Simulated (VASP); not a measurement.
# BaTiO3 (P4/mmm) in VASP: single point with PBE

Aim: the single point of BaTiO3 with PBE.

Program: VASP 6.6.1. These are calculated values, not measurements. Logs are shortened: lines on timing, memory, paths and dates and some standing lists are left out, and cuts for length are marked.

## 1. The cell of the first run

Symmetry: P4/mmm, No. 123, tetragonal system. Conventional cell: a = 3.975 Å, b = 3.975 Å, c = 3.993 Å, α = 90.00°, β = 90.00°, γ = 90.00°. Within 3.7 Å of Ba (site symmetry 4/mmm) lie 12 O at 2.81 to 2.82 Å and 8 Ti at 3.45 Å. Within 2.6 Å of Ti (site symmetry 4/mmm) lie 6 O at 1.99 to 2.00 Å. Within 2.6 Å of O (site symmetry 4/mmm) lie 2 Ti at 2.00 Å. O (site symmetry mmm) has 2 Ti at 1.99 Å within 2.6 Å.

## 2. Single point, PBE

Contents of INCAR:

```
SYSTEM = BaTiO3
PREC = Accurate ; ENCUT = 600
EDIFF = 1E-6 ; ISMEAR = -1
SIGMA = 0.1 ; LREAL = .False.
LASPH = .True. ; NELM = 120
ALGO = Normal ; ISIF = 2
LWAVE = .False. ; LCHARG = .False.
GGA = PE ; NBANDS = 28
GGA_COMPAT = .False.
```

Contents of KPOINTS:

```
regular mesh
0
Gamma
  7 7 7
  0 0 0
```

Contents of POSCAR:

```
BaTiO3
1.0
    3.9747997100      0.0000000000      0.0000000000
    0.0000000000      3.9747997100      0.0000000000
    0.0000000000      0.0000000000      3.9928859500
Ba Ti O
1 1 3
Direct
    0.0000000000      0.0000000000      0.0000000000
    0.5000000000      0.5000000000      0.5000000000
    0.5000000000      0.5000000000      0.0000000000
    0.5000000000      0.0000000000      0.5000000000
    0.0000000000      0.5000000000      0.5000000000
```

Potentials or basis: VASP PAW PBE potentials, release 64 (Ba_sv, Ti_sv, O).

Command:

```sh
$ cat potpaw_PBE.64/Ba_sv/POTCAR potpaw_PBE.64/Ti_sv/POTCAR potpaw_PBE.64/O/POTCAR > POTCAR
$ mpirun -np 1 vasp_std > vasp.out
```

OUTCAR:

```text
SYSTEM = BaTiO3
   PREC = Accurate
   ENCUT = 600
   EDIFF = 1E-6
   ISMEAR = -1
   LREAL = .False.
   LASPH = .True.
   NELM = 120
   ISIF = 2
   GGA = PE

 ion  position               nearest neighbor table
   1  0.000  0.000  0.000-   3 2.81   3 2.81   3 2.81   3 2.81   5 2.82   4 2.82   5 2.82   5 2.82
                             5 2.82   4 2.82   4 2.82   4 2.82   2 3.45   2 3.45   2 3.45   2 3.45
   2  0.500  0.500  0.500-   4 1.99   5 1.99   4 1.99   5 1.99   3 2.00   3 2.00   1 3.45   1 3.45
                             1 3.45   1 3.45   1 3.45   1 3.45   1 3.45   1 3.45
   3  0.500  0.500  0.000-   2 2.00   2 2.00   1 2.81   1 2.81   1 2.81   1 2.81
   4  0.500  0.000  0.500-   2 1.99   2 1.99   1 2.82   1 2.82   1 2.82   1 2.82
   5  0.000  0.500  0.500-   2 1.99   2 1.99   1 2.82   1 2.82   1 2.82   1 2.82

  LATTYP: Found a simple tetragonal cell.
 ALAT       =     3.9747997100
 C/A-ratio  =     1.0045502268

  Lattice vectors:

 A1 = (   3.9747997100,   0.0000000000,   0.0000000000)
 A2 = (   0.0000000000,   3.9747997100,   0.0000000000)
 A3 = (   0.0000000000,   0.0000000000,   3.9928859500)

Analysis of symmetry for initial positions (statically):
=====================================================================
 Subroutine PRICEL returns:
 Original cell was already a primitive cell.

 Routine SETGRP: Setting up the symmetry group for a
 simple tetragonal supercell.

 Subroutine GETGRP returns: Found 16 space group operations
 (whereof 16 operations were pure point group operations)
 out of a pool of 16 trial point group operations.

The static configuration has the point symmetry D_4h.

Analysis of symmetry for dynamics (positions and initial velocities):
=====================================================================
 Subroutine PRICEL returns:
 Original cell was already a primitive cell.

 Routine SETGRP: Setting up the symmetry group for a
 simple tetragonal supercell.

 Subroutine GETGRP returns: Found 16 space group operations
 (whereof 16 operations were pure point group operations)
 out of a pool of 16 trial point group operations.

The dynamic configuration has the point symmetry D_4h.

 Subroutine INISYM returns: Found 16 space group operations
 (whereof 16 operations are pure point group operations),
 and found     1 'primitive' translations

----------------------------------------------------------------------------------------

                                     Primitive cell

  volume of cell :      63.0837

  direct lattice vectors                    reciprocal lattice vectors
     3.974799710  0.000000000  0.000000000     0.251585004  0.000000000  0.000000000
     0.000000000  3.974799710  0.000000000     0.000000000  0.251585004  0.000000000
     0.000000000  0.000000000  3.992885950     0.000000000  0.000000000  0.250445420

  length of vectors
     3.974799710  3.974799710  3.992885950     0.251585004  0.251585004  0.250445420

  position of ions in fractional coordinates (direct lattice)
     0.000000000  0.000000000  0.000000000
     0.500000000  0.500000000  0.500000000
     0.500000000  0.500000000  0.000000000
     0.500000000  0.000000000  0.500000000
     0.000000000  0.500000000  0.500000000

  ion indices of the primitive-cell ions
   primitive index   ion index
                 1           1
                 2           2
                 3           3
                 4           4
                 5           5

----------------------------------------------------------------------------------------

 KPOINTS: regular mesh

Automatic generation of k-mesh.
 Grid dimensions read from file:
 generate k-points for:    7    7    7

 Generating k-lattice:

  Cartesian coordinates                     Fractional coordinates (reciprocal lattice)
     0.035940715  0.000000000  0.000000000     0.142857143  0.000000000  0.000000000
     0.000000000  0.035940715  0.000000000     0.000000000  0.142857143  0.000000000
     0.000000000  0.000000000  0.035777917     0.000000000  0.000000000  0.142857143

  Length of vectors
     0.035940715  0.035940715  0.035777917

  Shift w.r.t. Gamma in fractional coordinates (k-lattice)
     0.000000000  0.000000000  0.000000000

 Subroutine IBZKPT returns following result:
 ===========================================

 Found     40 irreducible k-points:

 Following reciprocal coordinates:
            Coordinates               Weight
  0.000000  0.000000  0.000000      1.000000
  0.142857  0.000000  0.000000      4.000000
  0.285714  0.000000  0.000000      4.000000
  0.428571  0.000000  0.000000      4.000000
  0.142857  0.142857  0.000000      4.000000
  0.285714  0.142857  0.000000      8.000000
[... 16 lines left out ...]
  0.285714  0.000000  0.285714      8.000000
  0.428571  0.000000  0.285714      8.000000
 [... further k-points ...]
   k-points           NKPTS =     40   k-points in BZ     NKDIM =     40   number of bands    NBANDS=     28
   number of dos      NEDOS =    301   number of ions     NIONS =      5
   total plane-waves  NPLWV =  32768
   dimension x,y,z NGX =    32 NGY =   32 NGZ =   32
   dimension x,y,z NGXF=    64 NGYF=   64 NGZF=   64
   ions per type =               1   1   3
   NGX,Y,Z   is equivalent  to a cutoff of  13.38, 13.38, 13.32 a.u.
   NGXF,Y,Z  is equivalent  to a cutoff of  26.77, 26.77, 26.65 a.u.
 SYSTEM =  BaTiO3
   PREC   = accura    normal or accurate (medium, high low for compatibility)
   ISTART =      0    job   : 0-new  1-cont  2-samecut
   ICHARG =      2    charge: 1-file 2-atom 10-const
   ISPIN  =      1    spin polarized calculation?
   LNONCOLLINEAR =      F non collinear calculations
   LSORBIT =      F    spin-orbit coupling
   LASPH  =      T    aspherical Exc in radial PAW
   ENCUT  =  600.0 eV  44.10 Ry    6.64 a.u.   7.94  7.94  7.97*2*pi/ulx,y,z
   NELM   =    120;   NELMIN=  2; NELMDL= -5     # of ELM steps
   EDIFF  = 0.1E-05   stopping-criterion for ELM
   LREAL  =      F    real-space projection
   EDIFFG = 0.1E-04   stopping-criterion for IOM
   NSW    =      0    number of steps for IOM
   IBRION =     -1    ionic relax: 0-MD 1-quasi-New 2-CG
   NFREE  =      0    steps in history (QN), initial steepest desc. (CG)
   ISIF   =      2    stress and relaxation
   ISYM   =      2    0-nonsym 1-usesym 2-fastsym
   POTIM  = 0.5000    time-step for ionic-motion
   TEBEG  =    0.0;   TEEND  =   0.0 temperature during run
   PSTRESS=    0.0 pullay stress
   NELECT =      40.0000    total number of electrons
   NUPDOWN=      -1.0000    fix difference up-down
   EMIN   =  10.00;   EMAX   =-10.00  energy-range for DOS
   EFERMI =   0.00;   METHOD = LEGACY
   ISMEAR =    -1;   SIGMA  =   0.10  broadening in eV -4-tet -1-fermi 0-gaus
   EFERMI_NEDOS =   21; number of points for ismear=-14 and -15
   IALGO  =     38    algorithm
   IMIX   =      4    mixing-type and parameters
     AMIX     =   0.40;   BMIX     =  1.00
     AMIX_MAG =   1.60;   BMIX_MAG =  1.00
  volume/ion in A,a.u.               =      12.62        85.14
  Fermi-wavevector in a.u.,A,eV,Ry     =   1.406444  2.657793 26.913466  1.978084
  Thomas-Fermi vector in A             =   2.528803
   LORBIT       =      0    0 simple, 1 ext, 2 COOP (PROOUT), +10 PAW based schemes
   GGA     = PE    functional components
   LHFCALC =     F    Hartree Fock is set to
   AEXX    =    0.0000 exact exchange contribution
   IVDW    =     0    specifies the selected vdW correction
   LEPSILON=     F    determine dielectric tensor
   LRPA    =     F    only Hartree local field effects (RPA)
 non-spin polarized calculation
  energy-cutoff  :      600.00
  volume of cell :       63.08
 maximum number of plane-waves:      2124
 NGX is ok and might be reduce to    32

 number of electron      39.9999986 magnetization

 Free energy of the ion-electron system (eV)
  ---------------------------------------------------
  ext. energy  EPLUGINS =         0.00000000
  ---------------------------------------------------
  free energy    TOTEN  =       -39.93694199 eV

  energy without entropy =      -39.93690870  energy(sigma->0) =      -39.93692535

 E-fermi :   4.8937     XC(G=0): -11.3461

 val. band max:        3.8977860385   @ k =   0.4286   0.4286   0.4286
 cond. band min:       5.7346678338   @ k =   0.0000   0.0000   0.0000
 fundamental gap:      1.8368817953
 Fermi energy:         4.8937436680

 k-point     1 :       0.0000    0.0000    0.0000
  band No.  band energies     occupation
      1     -52.6092      2.00000
      2     -28.8302      2.00000
      3     -28.8302      2.00000
      4     -28.8281      2.00000
      5     -20.8160      2.00000
      6     -12.9717      2.00000
[... 20 lines left out ...]
     27       9.0525      0.00000
     28      11.5270      0.00000

 k-point     2 :       0.1429    0.0000    0.0000
  band No.  band energies     occupation
      1     -52.6089      2.00000
      2     -28.8411      2.00000
      3     -28.8297      2.00000
      4     -28.8277      2.00000
      5     -20.7917      2.00000
      6     -12.9847      2.00000
[... 20 lines left out ...]
     27       9.4496      0.00000
     28      12.0199      0.00000

 k-point     3 :       0.2857    0.0000    0.0000
  band No.  band energies     occupation
      1     -52.6085      2.00000
      2     -28.8657      2.00000
      3     -28.8288      2.00000
      4     -28.8267      2.00000
      5     -20.7361      2.00000
      6     -13.0856      2.00000
[... 20 lines left out ...]
     27      10.4700      0.00000
     28      12.3619      0.00000

 k-point     4 :       0.4286    0.0000    0.0000
  band No.  band energies     occupation
      1     -52.6081      2.00000
      2     -28.8852      2.00000
      3     -28.8280      2.00000
      4     -28.8260      2.00000
      5     -20.6904      2.00000
      6     -13.2049      2.00000
[... 20 lines left out ...]
     27      11.4899      0.00000
     28      12.2369      0.00000

 k-point     5 :       0.1429    0.1429    0.0000
  band No.  band energies     occupation
      1     -52.6087      2.00000
      2     -28.8409      2.00000
      3     -28.8404      2.00000
      4     -28.8273      2.00000
      5     -20.7690      2.00000
      6     -12.9719      2.00000
[... 20 lines left out ...]
     27       9.8139      0.00000
     28      12.2411      0.00000

 k-point     6 :       0.2857    0.1429    0.0000
  band No.  band energies     occupation
      1     -52.6082      2.00000
      2     -28.8651      2.00000
      3     -28.8396      2.00000
      4     -28.8263      2.00000
      5     -20.7171      2.00000
      6     -13.0193      2.00000
[... 463 lines left out ...]
      5     -20.7384      2.00000
      6     -13.1024      2.00000
[... 20 lines left out ...]
     27      10.4687      0.00000
     28      12.3847      0.00000

 k-point    22 :       0.1429    0.0000    0.2857
  band No.  band energies     occupation
      1     -52.6083      2.00000
      2     -28.8611      2.00000
      3     -28.8397      2.00000
      4     -28.8285      2.00000
      5     -20.7193      2.00000
      6     -13.0373      2.00000
[... 20 lines left out ...]
     27      10.8507      0.00000
     28      12.6665      0.00000

 k-point    23 :       0.2857    0.0000    0.2857
  band No.  band energies     occupation
      1     -52.6078      2.00000
      2     -28.8638      2.00000
      3     -28.8597      2.00000
      4     -28.8275      2.00000
      5     -20.6758      2.00000
      6     -12.9267      2.00000
[... 20 lines left out ...]
     27      11.8784      0.00000
     28      12.6637      0.00000

 k-point    24 :       0.4286    0.0000    0.2857
  band No.  band energies     occupation
      1     -52.6074      2.00000
      2     -28.8830      2.00000
      3     -28.8586      2.00000
      4     -28.8268      2.00000
      5     -20.6403      2.00000
      6     -12.8959      2.00000
[... 20 lines left out ...]
     27      12.5261      0.00000
     28      12.9635      0.00000

 [... further k-points ...]

------------------------ aborting loop because EDIFF is reached ----------------------------------------

  FORCE on cell =-STRESS in cart. coord.  units (eV):
  Direction    XX          YY          ZZ          XY          YZ          ZX
  --------------------------------------------------------------------------------------
  -------------------------------------------------------------------------------------
  Total        2.7779794      2.7779794      2.4008776      0.0000000     -0.0000000      0.0000000
  in kB       70.5540900     70.5540900     60.9765988      0.0000000     -0.0000000      0.0000000
  external PRESSURE =      67.3615929 kB  Pullay stress =       0.0000000 kB

 VOLUME and BASIS-vectors are now :
 -----------------------------------------------------------------------------
  energy-cutoff  :      600.00
  volume of cell :       63.08
      direct lattice vectors                 reciprocal lattice vectors
     3.974799710  0.000000000  0.000000000     0.251585004  0.000000000  0.000000000
     0.000000000  3.974799710  0.000000000     0.000000000  0.251585004  0.000000000
     0.000000000  0.000000000  3.992885950     0.000000000  0.000000000  0.250445420

 POSITION                                       TOTAL-FORCE (eV/Angst)
 -----------------------------------------------------------------------------------
      0.00000      0.00000      0.00000         0.000000      0.000000      0.000000
      1.98740      1.98740      1.99644         0.000000      0.000000      0.000000
      1.98740      1.98740      0.00000         0.000000      0.000000      0.000000
      1.98740      0.00000      1.99644         0.000000      0.000000      0.000000
      0.00000      1.98740      1.99644         0.000000      0.000000      0.000000
 -----------------------------------------------------------------------------------
    total drift:                                0.000000     -0.000000     -0.000000

  FREE ENERGIE OF THE ION-ELECTRON SYSTEM (eV)
  ---------------------------------------------------
  free  energy   TOTEN  =       -39.9369419870 eV

  energy  without entropy=      -39.9369087034  energy(sigma->0) =      -39.93692535
```

Run time: 56 s. Hardware: 1 thread of AMD EPYC 7R13 (Zen 3), shared host; peak memory 0.2 GiB.

What came out:

- Free energy: -39.9369 eV
- Pressure: 6.7 GPa
- Band gap on the k mesh: 1.84 eV (least direct gap 1.90 eV)

Levels at points of the mesh, in eV from the valence-band top:
```csv
k point,band 16,band 17,band 18,band 19,band 20,band 21,band 22,band 23,band 24,band 25
"(0.00, 0.00, 0.00)",-1.05,-1.05,-0.07,-0.07,-0.07,1.84,1.84,1.85,4.06,4.09
```

Caveat: the cell stands under pressure; spin-orbit coupling is left out, which moves the levels of the heavy elements. A k mesh can miss the band edges.
